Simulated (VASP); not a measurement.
# Si16C16Cl (a cell with a defect) in VASP: a series of runs, part 2 of 2

VASP 6.6.1. Earlier steps stand in the parts before.

### Step 4. Single point, PBE

Contents of INCAR:

```
SYSTEM = Si16C16Cl
PREC     = Accurate       ! precision mode
ENCUT    = 520            ! plane-wave cutoff, eV
EDIFF    = 1E-6           ! SCF threshold, eV
ISMEAR   = -1             ! smearing method
SIGMA    = 0.01           ! smearing width, eV
LREAL    = Auto         
LASPH    = .TRUE.         ! aspherical terms in the spheres
NELM     = 120            ! most SCF steps
ALGO     = Normal         ! electronic algorithm
ISIF     = 2              ! what is computed and relaxed
LWAVE    = .FALSE.        ! write WAVECAR
LCHARG   = .FALSE.        ! write CHGCAR
GGA      = PE             ! functional
NBANDS   = 90             ! bands
NELECT   = 136.0        
GGA_COMPAT= .FALSE.
```

Contents of KPOINTS:

```
regular mesh
0
G
  1 1 1
  0 0 0
```

Contents of POSCAR:

```
Si16C16Cl
1.0
    6.1879230300      0.0000000600      0.0000000000
   -3.0939615600      5.3588985100      0.0000000000
    0.0000000000      0.0000000000     10.1287833600
Si C Cl
16 16 1
Direct
    0.3342951082      0.1678670572      0.9454926178
    0.1673440394      0.3343420941      0.4374941625
    0.0074047883      0.0042550357      0.6872348886
    0.0032794468      0.0021996285      0.1934003682
    0.3275062714      0.6644588323      0.9445096993
    0.1672980529      0.8340514239      0.4375637905
    0.0004008456      0.5004557812      0.6685696947
    0.0007334792      0.5008820085      0.1958114377
    0.8372974691      0.1739180928      0.9443798737
    0.6674876635      0.3343401083      0.4374888443
    0.4973750776      0.0042245229      0.6872561677
    0.4995630279      0.0022323241      0.1934327690
    0.8375600125      0.6644834070      0.9444816728
    0.6674363304      0.8343180836      0.4409212669
    0.4974491253      0.4945198047      0.6871991476
    0.4995390988      0.4985048779      0.1934797608
    0.3342280568      0.1678898315      0.7570186339
    0.1679148149      0.3337347097      0.2518288338
    0.0035587055      0.0023763747      0.4995837216
    0.0065977767      0.0038686136      0.0086933430
    0.3112549194      0.6563458384      0.7354902713
    0.1679315887      0.8352151086      0.2518399578
    0.0006006765      0.5007375083      0.4841697575
    0.0007161373      0.5008162081      0.0071630655
    0.8450236739      0.1895283954      0.7360657212
    0.6663882162      0.3337871384      0.2518407653
    0.4993450783      0.0023451549      0.4995698330
    0.4979915312      0.0038679321      0.0087610954
    0.8454525916      0.6564174058      0.7354801361
    0.6674891739      0.8343593720      0.2523650945
    0.4993448019      0.4982367472      0.4995113965
    0.4980470414      0.4954456540      0.0088970813
   -0.3334541361     -0.1671121192      0.8261518797
```

Potentials or basis: VASP PAW PBE potentials, release 64 (Si, C, Cl).

Started as:

```bash
cat potpaw_PBE.64/Si/POTCAR potpaw_PBE.64/C/POTCAR potpaw_PBE.64/Cl/POTCAR > POTCAR
mpirun -np 1 vasp_gam > vasp.out
```

OUTCAR:

```text
SYSTEM = Si16C16Cl
   PREC = Accurate
   ENCUT = 520
   EDIFF = 1E-6
   ISMEAR = -1
   LREAL = Auto
   LASPH = .TRUE.
   NELM = 120
   ISIF = 2
   GGA = PE
   NELECT = 136.0

 ion  position               nearest neighbor table
   1  0.334  0.168  0.945-  20 1.87  32 1.87  28 1.87  17 1.91  16 3.07  12 3.07   4 3.07  13 3.09
                             9 3.09   5 3.09   5 3.09   9 3.09  13 3.09  11 3.15  15 3.15   3 3.15
   2  0.167  0.334  0.437-  23 1.85  18 1.88  31 1.89  19 1.89   7 2.94   8 3.03  16 3.05   4 3.05
                            15 3.09   3 3.09   6 3.09  10 3.09  14 3.09  14 3.09  10 3.09   6 3.10
   3  0.007  0.004  0.687-  17 1.89  19 1.90  29 1.93  25 1.93  33 2.31  11 3.03  15 3.03   6 3.09
                             2 3.09  14 3.09   7 3.10   7 3.10   1 3.15
   4  0.003  0.002  0.193-  20 1.87  18 1.87  22 1.87  30 1.90   2 3.05   6 3.05  12 3.07  16 3.07
                             1 3.07  14 3.09   8 3.09   8 3.09  13 3.10   9 3.10  16 3.12  12 3.12
   5  0.328  0.664  0.945-  24 1.86  28 1.93  32 1.93  21 2.12  33 2.18  13 3.03   9 3.03   8 3.09
                             1 3.09   1 3.09  12 3.10  16 3.10
   6  0.167  0.834  0.438-  23 1.85  22 1.88  27 1.89  19 1.89   7 2.94   8 3.03   4 3.05  12 3.05
                             3 3.09  11 3.09   2 3.09  10 3.09  14 3.09  14 3.09  10 3.10   2 3.10
   7  0.000  0.500  0.669-  21 1.80  29 1.80  25 1.80  23 1.87  10 2.94   2 2.94   6 2.94  11 3.10
[... 348 lines left out ...]
     80      13.1416      0.00000
 [bands above 80 left out]

------------------------ aborting loop because EDIFF is reached ----------------------------------------

  FORCE on cell =-STRESS in cart. coord.  units (eV):
  Direction    XX          YY          ZZ          XY          YZ          ZX
  --------------------------------------------------------------------------------------
  -------------------------------------------------------------------------------------
  Total       55.3688826     54.8825129     24.5656217      0.0381542      0.0551976      0.0027692
  in kB      264.1183779    261.7983174    117.1819236      0.1820018      0.2633014      0.0132095
  external PRESSURE =     214.3662063 kB  Pullay stress =       0.0000000 kB

 VOLUME and BASIS-vectors are now :
 -----------------------------------------------------------------------------
  energy-cutoff  :      520.00
  volume of cell :      335.88
      direct lattice vectors                 reciprocal lattice vectors
     6.187923030  0.000000060  0.000000000     0.161605112  0.093302757  0.000000000
    -3.093961560  5.358898510  0.000000000    -0.000000002  0.186605511  0.000000000
     0.000000000  0.000000000 10.128783360     0.000000000  0.000000000  0.098728541

 POSITION                                       TOTAL-FORCE (eV/Angst)
 -----------------------------------------------------------------------------------
      1.54922      0.89958      9.57669        -0.000290      0.001220      0.008834
      0.00107      1.79171      4.43128        -0.008045      0.002848     -0.004091
      0.03266      0.02280      6.96085        -0.002471     -0.000501     -0.001908
      0.01349      0.01179      1.95891         0.002260      0.000132      0.005252
     -0.02923      3.56077      9.56673        -0.006649     -0.005273      0.004852
     -1.54530      4.46960      4.43199        -0.000432     -0.009640     -0.002916
[... 25 lines left out ...]
      1.54899      2.65504      0.09012        -0.004149      0.010149     -0.011855
      1.54761      4.46336      8.36791         0.002239      0.003823      0.075450
 -----------------------------------------------------------------------------------
    total drift:                               -0.003265     -0.021109      0.001451

  FREE ENERGIE OF THE ION-ELECTRON SYSTEM (eV)
  ---------------------------------------------------
  free  energy   TOTEN  =      -203.4135648240 eV

  energy  without entropy=     -203.4135648240  energy(sigma->0) =     -203.41356482
```

OSZICAR:

```text
N       E                     dE             d eps       ncg     rms          rms(c)
DAV:   1     0.979591143815E+03    0.97959E+03   -0.71097E+04   180   0.145E+03
DAV:   2    -0.107326945240E+03   -0.10869E+04   -0.10101E+04   272   0.286E+02
DAV:   3    -0.236319690020E+03   -0.12899E+03   -0.12705E+03   216   0.953E+01
DAV:   4    -0.240313256189E+03   -0.39936E+01   -0.39737E+01   216   0.182E+01
DAV:   5    -0.240405176792E+03   -0.91921E-01   -0.91880E-01   200   0.293E+00    0.453E+01
DAV:   6    -0.204329179590E+03    0.36076E+02   -0.11922E+02   200   0.265E+01    0.230E+01
DAV:   7    -0.203564995099E+03    0.76418E+00   -0.13313E+01   216   0.918E+00    0.156E+01
DAV:   8    -0.203411594846E+03    0.15340E+00   -0.46524E-01   200   0.217E+00    0.843E+00
DAV:   9    -0.203410340397E+03    0.12544E-02   -0.20044E-01   208   0.151E+00    0.523E-01
DAV:  10    -0.203411674639E+03   -0.13342E-02   -0.22514E-02   192   0.445E-01    0.473E-01
DAV:  11    -0.203412524878E+03   -0.85024E-03   -0.32576E-03   224   0.177E-01    0.175E-01
DAV:  12    -0.203413407679E+03   -0.88280E-03   -0.90897E-04   200   0.106E-01    0.724E-02
DAV:  13    -0.203413553338E+03   -0.14566E-03   -0.18087E-04   200   0.472E-02    0.527E-02
DAV:  14    -0.203413561529E+03   -0.81910E-05   -0.26870E-05   216   0.174E-02    0.235E-02
DAV:  15    -0.203413564135E+03   -0.26057E-05   -0.62801E-06   192   0.802E-03    0.410E-03
DAV:  16    -0.203413564824E+03   -0.68882E-06   -0.10327E-06   120   0.368E-03
   1 F= -.20341356E+03 E0= -.20341356E+03  d E =-.300804E-12
```

Run time: 75 s. Hardware: 1 thread of Intel Xeon 8481C, shared host; peak memory 0.41 GiB.

What came out:

```yaml
Free_energy: -203.4136 eV
Largest_force: 0.076 eV/Å
```

Forces in eV/Å, atoms in the order of the input:
```
Si   0.000  0.001  0.009
Si  -0.008  0.003 -0.004
Si  -0.002 -0.001 -0.002
Si   0.002  0.000  0.005
Si  -0.007 -0.005  0.005
Si   0.000 -0.010 -0.003
Si   0.003  0.004  0.007
Si  -0.001  0.001 -0.003
Si   0.002  0.010  0.003
Si   0.006  0.002 -0.002
Si   0.001 -0.002 -0.005
Si  -0.002  0.001  0.006
Si   0.007 -0.003  0.004
Si  -0.001  0.002  0.005
Si   0.001  0.005 -0.001
Si   0.000 -0.003  0.006
C    0.002  0.006  0.010
C   -0.002 -0.007 -0.014
C    0.001  0.002 -0.006
C   -0.009 -0.008 -0.015
C    0.007  0.002 -0.010
C    0.000 -0.001 -0.010
C    0.001 -0.001  0.009
C   -0.003  0.002  0.012
C    0.000 -0.003 -0.012
C    0.005 -0.009 -0.014
C   -0.001  0.001 -0.002
C    0.004 -0.009 -0.016
C   -0.005  0.002 -0.002
C    0.002 -0.001 -0.017
C    0.001  0.002 -0.007
C   -0.004  0.010 -0.012
Cl   0.002  0.004  0.075
```

Levels at points of the mesh, in eV from the Fermi level:
```
           k point  band 65  band 66  band 67  band 68  band 69  band 70  band 71  band 72
(0.00, 0.00, 0.00)    -0.87    -0.58    -0.30    -0.29     1.33     1.36     1.36     1.68
```

Caveat: the k points lie up to 1.17 Å⁻¹ apart, too coarse for converged energies, forces and pressures; the cell carries a net charge on a neutralising background, which shifts energy and pressure; the cell is charged against a uniform background, so pressure and absolute levels hang on convention.
